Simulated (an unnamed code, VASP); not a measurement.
# Two plane-wave programs on CrN2

Contents of INCAR:

```
SYSTEM = CrN2
  ALGO = Normal
  EDIFF = 1E-6
  ENCUT = 520
  GGA = PS
  ISIF = 2
  ISMEAR = -1
  ISPIN = 2
  LASPH = .TRUE.
  LCHARG = .FALSE.
  LMAXMIX = 4
  LORBIT = 11
  LREAL = .FALSE.
  LUSENCCL = .FALSE.
  LWAVE = .FALSE.
  MAGMOM = 3 3 0 0 0 0
  NBANDS = 35
  NELM = 150
  PREC = Accurate
  SIGMA = 0.05
```

Contents of KPOINTS:

```
k-points
0
G
  7 6 10
  0 0 0
```

Contents of POSCAR:

```
CrN2
1.0
    3.9017860000      0.0000000000      0.0000000000
    0.0000000000      4.8095120000      0.0000000000
    0.0000000000      0.0000000000      2.7841700000
Cr N
2 4
Direct
   -0.0035960000      0.0086070000      0.0156060000
    0.4969750000      0.5086110000      0.4907700000
    0.8613350000      0.5905820000     -0.0056250000
    0.1260710000      0.4144760000     -0.0079130000
    0.3610540000      0.9124440000      0.4867560000
    0.6413560000      0.0859200000      0.4839660000
```

File input.yaml:

```yaml
crystal:
  lattice:
    - [3.901786, 0.0, 0.0]
    - [0.0, 4.809512, 0.0]
    - [0.0, 0.0, 2.78417]
  atoms:
    - { symbol: Cr, position: [-0.003596, 0.008607, 0.015606], spin: 3.0 }
    - { symbol: Cr, position: [0.496975, 0.508611, 0.49077], spin: 3.0 }
    - { symbol: "N", position: [0.861335, 0.590582, -0.005625] }
    - { symbol: "N", position: [0.126071, 0.414476, -0.007913] }
    - { symbol: "N", position: [0.361054, 0.912444, 0.486756] }
    - { symbol: "N", position: [0.641356, 0.08592, 0.483966] }
hamiltonian:
  xc: pbesol
  pseudopotentials: { kind: paw }
magnetization:
  spin_polarized: true
kpoints:
  mp_grid: { grid: [7, 6, 10] }
scf:
  occupations: { method: fermi_dirac, width: 0.05 }
output:
  forces: true
  stress: true
  eigenvalues: true
  write_density: true
  write_potential: true
  elf: true
  volumetric_format: npy
```

Change from the starting cell: atoms moved at random, drawn with an rms of 0.05 Å.

Alike in both runs: task single point; functional PBEsol; k mesh 7 × 6 × 10; occupations fermi-dirac, width 0.05 eV; collinear spin.

|  | VASP | unnamed code |
| --- | --- | --- |
| version | VASP 6.6.1 | unnamed code |
| potentials or method | VASP PAW PBE potentials, release 64 (Cr_pv, N) | unnamed-code PAW |
| plane-wave cutoff (eV) | 520 | 420 |
| valence electrons in the cell | 44 | 48 |

```csv
,VASP,unnamed code,unnamed code less VASP
gap on the k mesh at the Fermi level (eV),none,none,-
pressure (GPa),-9.4,-9.7,-0.30
"traceless stress, the component that is largest in VASP (GPa)",-2.02,-1.98,+0.039
rms of the force components (eV/Å),0.361,0.362,+0.0008
net moment per atom (μB),0.70,0.70,0.000
size of the moment on the site where the two differ most (μB),2.12,1.75,-0.371
```

VASP's potentials were made for PBE, not for PBEsol. Site moments also hang on the region over which each program counts them. Atom by atom the forces differ by 0.033 eV/Å (rms over components). A gap of «none» marks a metal or a gap that the smearing closes. VASP's potentials hold 44 valence electrons a cell and the unnamed code's 48, so a difference there can come from the potentials and not from the codes.

Cost of the runs:

- unnamed code: 119 s of wall time on 1 thread of an Intel Xeon at 2.3 GHz, started by `dft run input.yaml --threads 1 --pin off --max-ram 3584MiB --backend cpu --events-out ev --progress --plain --runs-dir out`.

Each run was timed once on a shared host, so it is rough. A time includes anything else that the run computed. The unnamed code was a development build.
